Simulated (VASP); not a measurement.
# Tl (Fd-3m) in VASP: electric field gradients with PBE

Aim: the electric field gradients of Tl with PBE.

All numbers are computed with VASP 6.6.1; they aren't measurements. Logs are shortened: lines on timing, memory, paths and dates and some standing lists are left out, and cuts for length are marked.

## Step 1: The cell of the first run

Symmetry: Fd-3m, No. 227, cubic system. Conventional cell: a = 7.238 Å, b = 7.238 Å, c = 7.238 Å, α = 90.00°, β = 90.00°, γ = 90.00°. Within 4.1 Å of Tl (site symmetry -43m) lie 4 Tl at 3.13 Å.

This isn't the form of Tl at room conditions, which is hcp.

## Step 2: Electric field gradients, PBE (47.39 Å³/atom)

The input, INCAR:

```
PREC = Accurate
ENCUT = 400
EDIFF = 1E-8
ISMEAR = -1
SIGMA = 0.05
LREAL = False
LASPH = True
NELM = 120
ALGO = Normal
ISIF = 2
LWAVE = False
LCHARG = False
GGA = PE
LEFG = True
NBANDS = 20
GGA_COMPAT = False
```

The input, KPOINTS:

```
regular mesh
0
Gamma
  9 9 9
```

The input, POSCAR:

```
Tl
1.0
    0.0000000000      3.6187998594      3.6187998594
    3.6187998594      0.0000000000      3.6187998594
    3.6187998594      3.6187998594      0.0000000000
Tl
2
Direct
    0.0000000000      0.0000000000      0.0000000000
    0.2500000000      0.2500000000      0.2500000000
```

Potentials or basis: VASP PAW PBE potentials, release 64 (Tl_d).

Started as:

```sh
$ cat potpaw_PBE.64/Tl_d/POTCAR > POTCAR
$ mpirun -np 1 vasp_std > vasp.out
```

OUTCAR:

```text
PREC = Accurate
   ENCUT = 400
   EDIFF = 1E-8
   ISMEAR = -1
   LREAL = False
   LASPH = True
   NELM = 120
   ISIF = 2
   GGA = PE

 ion  position               nearest neighbor table
   1  0.000  0.000  0.000-   2 3.13   2 3.13   2 3.13   2 3.13
   2  0.250  0.250  0.250-   1 3.13   1 3.13   1 3.13   1 3.13

  LATTYP: Found a face centered cubic cell.
 ALAT       =     7.2375997188

  Lattice vectors:

 A1 = (   0.0000000000,   3.6187998594,   3.6187998594)
 A2 = (   3.6187998594,   0.0000000000,   3.6187998594)
 A3 = (   3.6187998594,   3.6187998594,   0.0000000000)

Analysis of symmetry for initial positions (statically):
=====================================================================
 Subroutine PRICEL returns:
 Original cell was already a primitive cell.

 Routine SETGRP: Setting up the symmetry group for a
 face centered cubic supercell.

 Subroutine GETGRP returns: Found 48 space group operations
 (whereof 24 operations were pure point group operations)
 out of a pool of 48 trial point group operations.

The static configuration has the point symmetry T_d .
 The point group associated with its full space group is O_h .

Analysis of symmetry for dynamics (positions and initial velocities):
=====================================================================
 Subroutine PRICEL returns:
 Original cell was already a primitive cell.

 Routine SETGRP: Setting up the symmetry group for a
 face centered cubic supercell.

 Subroutine GETGRP returns: Found 48 space group operations
 (whereof 24 operations were pure point group operations)
 out of a pool of 48 trial point group operations.

The dynamic configuration has the point symmetry T_d .
 The point group associated with its full space group is O_h .

 Subroutine INISYM returns: Found 48 space group operations
 (whereof 24 operations are pure point group operations),
 and found     1 'primitive' translations

----------------------------------------------------------------------------------------

                                     Primitive cell

  volume of cell :      94.7815

  direct lattice vectors                    reciprocal lattice vectors
     0.000000000  3.618799859  3.618799859    -0.138167354  0.138167354  0.138167354
     3.618799859  0.000000000  3.618799859     0.138167354 -0.138167354  0.138167354
     3.618799859  3.618799859  0.000000000     0.138167354  0.138167354 -0.138167354

  length of vectors
     5.117755841  5.117755841  5.117755841     0.239312876  0.239312876  0.239312876

  position of ions in fractional coordinates (direct lattice)
     0.000000000  0.000000000  0.000000000
     0.250000000  0.250000000  0.250000000

  ion indices of the primitive-cell ions
   primitive index   ion index
                 1           1
                 2           2

----------------------------------------------------------------------------------------

 KPOINTS: regular mesh

Automatic generation of k-mesh.
 Grid dimensions read from file:
 generate k-points for:    9    9    9

 Generating k-lattice:

  Cartesian coordinates                     Fractional coordinates (reciprocal lattice)
    -0.015351928  0.015351928  0.015351928     0.111111111  0.000000000  0.000000000
     0.015351928 -0.015351928  0.015351928     0.000000000  0.111111111  0.000000000
     0.015351928  0.015351928 -0.015351928     0.000000000  0.000000000  0.111111111

  Length of vectors
     0.026590320  0.026590320  0.026590320

  Shift w.r.t. Gamma in fractional coordinates (k-lattice)
     0.000000000  0.000000000  0.000000000

 Subroutine IBZKPT returns following result:
 ===========================================

 Found     35 irreducible k-points:

 Following reciprocal coordinates:
            Coordinates               Weight
  0.000000  0.000000  0.000000      1.000000
  0.111111  0.000000  0.000000      8.000000
  0.222222  0.000000  0.000000      8.000000
  0.333333  0.000000  0.000000      8.000000
  0.444444  0.000000  0.000000      8.000000
  0.111111  0.111111  0.000000      6.000000
[... 16 lines left out ...]
 -0.333333  0.333333  0.000000     12.000000
  0.444444  0.444444  0.000000      6.000000
 [... further k-points ...]
   k-points           NKPTS =     35   k-points in BZ     NKDIM =     35   number of bands    NBANDS=     20
   number of dos      NEDOS =    301   number of ions     NIONS =      2
   total plane-waves  NPLWV =  46656
   dimension x,y,z NGX =    36 NGY =   36 NGZ =   36
   dimension x,y,z NGXF=    72 NGYF=   72 NGZF=   72
   ions per type =               2
   NGX,Y,Z   is equivalent  to a cutoff of  11.69, 11.69, 11.69 a.u.
   NGXF,Y,Z  is equivalent  to a cutoff of  23.39, 23.39, 23.39 a.u.
 SYSTEM =  unknown system
   PREC   = accura    normal or accurate (medium, high low for compatibility)
   ISTART =      0    job   : 0-new  1-cont  2-samecut
   ICHARG =      2    charge: 1-file 2-atom 10-const
   ISPIN  =      1    spin polarized calculation?
   LNONCOLLINEAR =      F non collinear calculations
   LSORBIT =      F    spin-orbit coupling
   LASPH  =      T    aspherical Exc in radial PAW
   ENCUT  =  400.0 eV  29.40 Ry    5.42 a.u.   8.35  8.35  8.35*2*pi/ulx,y,z
   NELM   =    120;   NELMIN=  2; NELMDL= -5     # of ELM steps
   EDIFF  = 0.1E-07   stopping-criterion for ELM
   LREAL  =      F    real-space projection
   EDIFFG = 0.1E-06   stopping-criterion for IOM
   NSW    =      0    number of steps for IOM
   IBRION =     -1    ionic relax: 0-MD 1-quasi-New 2-CG
   NFREE  =      0    steps in history (QN), initial steepest desc. (CG)
   ISIF   =      2    stress and relaxation
   ISYM   =      2    0-nonsym 1-usesym 2-fastsym
   POTIM  = 0.5000    time-step for ionic-motion
   TEBEG  =    0.0;   TEEND  =   0.0 temperature during run
   PSTRESS=    0.0 pullay stress
   NELECT =      26.0000    total number of electrons
   NUPDOWN=      -1.0000    fix difference up-down
   EMIN   =  10.00;   EMAX   =-10.00  energy-range for DOS
   EFERMI =   0.00;   METHOD = LEGACY
   ISMEAR =    -1;   SIGMA  =   0.05  broadening in eV -4-tet -1-fermi 0-gaus
   EFERMI_NEDOS =   21; number of points for ismear=-14 and -15
   IALGO  =     38    algorithm
   IMIX   =      4    mixing-type and parameters
     AMIX     =   0.40;   BMIX     =  1.00
     AMIX_MAG =   1.60;   BMIX_MAG =  1.00
  volume/ion in A,a.u.               =      47.39       319.81
  Fermi-wavevector in a.u.,A,eV,Ry     =   1.063714  2.010127 15.394810  1.131487
  Thomas-Fermi vector in A             =   2.199208
   LORBIT       =      0    0 simple, 1 ext, 2 COOP (PROOUT), +10 PAW based schemes
   GGA     = PE    functional components
   LHFCALC =     F    Hartree Fock is set to
   AEXX    =    0.0000 exact exchange contribution
   IVDW    =     0    specifies the selected vdW correction
   LEPSILON=     F    determine dielectric tensor
   LRPA    =     F    only Hartree local field effects (RPA)
 non-spin polarized calculation
  energy-cutoff  :      400.00
  volume of cell :       94.78
 maximum number of plane-waves:      1759
 NGX is ok and might be reduce to    36
   NGX = 17   NGY = 17   NGZ = 17

 number of electron      25.9999987 magnetization

 Free energy of the ion-electron system (eV)
  ---------------------------------------------------
  ext. energy  EPLUGINS =         0.00000000
  ---------------------------------------------------
  free energy    TOTEN  =        -3.70142605 eV

  energy without entropy =       -3.68312911  energy(sigma->0) =       -3.69227758

 E-fermi :   2.4233     XC(G=0):  -7.6298

 val. band max:        2.3659740403   @ k =   0.4444   0.3333   0.0000
 cond. band min:       2.4291320566   @ k =  -0.3333   0.3333   0.1111
 fundamental gap:      0.0631580163
 Fermi energy:         2.4232532143

 k-point     1 :       0.0000    0.0000    0.0000
  band No.  band energies     occupation
      1      -9.3694      2.00000
      2      -9.3694      2.00000
      3      -9.3694      2.00000
      4      -9.3043      2.00000
      5      -9.3043      2.00000
      6      -8.8616      2.00000
[... 12 lines left out ...]
     19       7.0669      0.00000
     20      10.7319      0.00000

 k-point     2 :       0.1111    0.0000    0.0000
  band No.  band energies     occupation
      1      -9.3842      2.00000
      2      -9.3842      2.00000
      3      -9.3677      2.00000
      4      -9.2834      2.00000
      5      -9.2834      2.00000
      6      -8.8783      2.00000
[... 498 lines left out ...]
 k-point    24 :       0.4444    0.4444    0.0000
  band No.  band energies     occupation
      1      -9.4320      2.00000
      2      -9.4320      2.00000
      3      -9.3318      2.00000
      4      -9.2513      2.00000
      5      -9.0986      2.00000
      6      -9.0131      2.00000
[... 12 lines left out ...]
     19      10.4366      0.00000
     20      11.7333      0.00000

 [... further k-points ...]
[... 5 lines left out ...]
  --------------------------------------------------------------------------------------
  -------------------------------------------------------------------------------------
  Total       -0.3768064     -0.3768064     -0.3768064      0.0000000      0.0000000     -0.0000000
  in kB       -6.3694980     -6.3694980     -6.3694980      0.0000000      0.0000000     -0.0000000
  external PRESSURE =      -6.3694980 kB  Pullay stress =       0.0000000 kB

 VOLUME and BASIS-vectors are now :
 -----------------------------------------------------------------------------
  energy-cutoff  :      400.00
  volume of cell :       94.78
      direct lattice vectors                 reciprocal lattice vectors
     0.000000000  3.618799859  3.618799859    -0.138167354  0.138167354  0.138167354
     3.618799859  0.000000000  3.618799859     0.138167354 -0.138167354  0.138167354
     3.618799859  3.618799859  0.000000000     0.138167354  0.138167354 -0.138167354

 POSITION                                       TOTAL-FORCE (eV/Angst)
 -----------------------------------------------------------------------------------
      0.00000      0.00000      0.00000         0.000000      0.000000      0.000000
      1.80940      1.80940      1.80940        -0.000000     -0.000000     -0.000000
 -----------------------------------------------------------------------------------
    total drift:                                0.000000      0.000000      0.000000

  FREE ENERGIE OF THE ION-ELECTRON SYSTEM (eV)
  ---------------------------------------------------
  free  energy   TOTEN  =        -3.7014260541 eV

  energy  without entropy=       -3.6831291069  energy(sigma->0) =       -3.69227758

 Electric field gradients (V/A^2)
---------------------------------------------------------------------
 ion       V_xx      V_yy      V_zz      V_xy      V_xz      V_yz
---------------------------------------------------------------------
   1       0.000    -0.000     0.000     0.000     0.000     0.000
   2       0.000    -0.000     0.000     0.000     0.000     0.000
---------------------------------------------------------------------

 Electric field gradients after diagonalization (V/A^2)
 (convention: |V_zz| > |V_xx| > |V_yy|)
----------------------------------------------------------------------
 ion       V_xx      V_yy      V_zz     asymmetry (V_yy - V_xx)/ V_zz
----------------------------------------------------------------------
   1      -0.000    -0.000     0.000       0.000
   2      -0.000    -0.000     0.000       0.000
----------------------------------------------------------------------

           NMR quadrupolar parameters

 Cq : quadrupolar parameter    Cq=e*Q*V_zz/h
 eta: asymmetry parameters     (V_yy - V_xx)/ V_zz
 Q  : nuclear electric quadrupole moment in mb (millibarn)
----------------------------------------------------------------------
 ion       Cq(MHz)       eta       Q (mb)
----------------------------------------------------------------------
   1       0.000       0.000       1.000
   2       0.000       0.000       1.000
----------------------------------------------------------------------
```

Wall time 52 s (1 thread of Intel Xeon 8481C, shared host); peak memory 0.21 GiB.

Results:

- Free energy: -3.7014 eV
- Pressure: -0.6 GPa
- Band gap on the k mesh: zero (bands 13 and 14 overlap by 2.51 eV)
- Largest electric field gradient by atom: under 0.05 V/Å² on every atom

Caveat: spin-orbit coupling is left out, which moves the levels of the heavy elements.

The gap in the log of VASP goes by the Fermi energy; the results here count the filled bands.